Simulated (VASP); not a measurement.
A run of VASP 6.6.1:

File INCAR:

```
PREC     = Accurate       # precision mode
ENCUT    = 1330           # plane-wave cutoff, eV
EDIFF    = 1E-6           # SCF threshold, eV
ISMEAR   = 0              # smearing method
SIGMA    = 0.1            # smearing width, eV
LREAL    = Auto         
LASPH    = T              # aspherical terms in the spheres
NELM     = 120            # most SCF steps
ALGO     = Normal         # electronic algorithm
ISIF     = 2              # what is computed and relaxed
LWAVE    = F              # write WAVECAR
LCHARG   = T              # write CHGCAR
GGA      = PE             # functional
LELF     = T              # ELF
LVHAR    = T            
NBANDS   = 56             # bands
GGA_COMPAT= F
```

File KPOINTS:

```
Automatic mesh
0
Gamma
  4 4 4
```

The input POSCAR:

```
Na2MgAlC6N6
1.0
    0.0000000000      5.1200000000      5.1200000000
    5.1200000000      0.0000000000      5.1200000000
    5.1200000000      5.1200000000      0.0000000000
Na Mg Al C N
2 1 1 6 6
Direct
    0.2500000000      0.2500000000      0.2500000000
    0.7500000000      0.7500000000      0.7500000000
    0.5000000000      0.5000000000      0.5000000000
    0.0000000000      0.0000000000      0.0000000000
    0.8168945300      0.1831054700      0.1831054700
    0.1831054700      0.8168945300      0.1831054700
    0.1831054700      0.1831054700      0.8168945300
    0.1831054700      0.8168945300      0.8168945300
    0.8168945300      0.1831054700      0.8168945300
    0.8168945300      0.8168945300      0.1831054700
    0.7026367200      0.2973632800      0.2973632800
    0.2973632800      0.7026367200      0.2973632800
    0.2973632800      0.2973632800      0.7026367200
    0.2973632800      0.7026367200      0.7026367200
    0.7026367200      0.2973632800      0.7026367200
    0.7026367200      0.7026367200      0.2973632800
```

Potentials or basis: VASP PAW PBE potentials, release 64 (Na_sv, Mg_sv, Al, C_h, N_h).

Command:

```sh
$ cat potpaw_PBE.64/Na_sv/POTCAR potpaw_PBE.64/Mg_sv/POTCAR potpaw_PBE.64/Al/POTCAR potpaw_PBE.64/C_h/POTCAR potpaw_PBE.64/N_h/POTCAR > POTCAR
$ mpirun -np 1 vasp_std > vasp.out
```

Hardware: 1 thread of AMD EPYC 7R13 Processor (Zen 3) (shared host).

**Question.** Estimate the wall time of this run.

**Answer.** It took 19 min on 1 thread of AMD EPYC 7R13 Processor (Zen 3) (shared host), peak memory 1.5 GiB. Counts: scf iterations 16, k points 8.
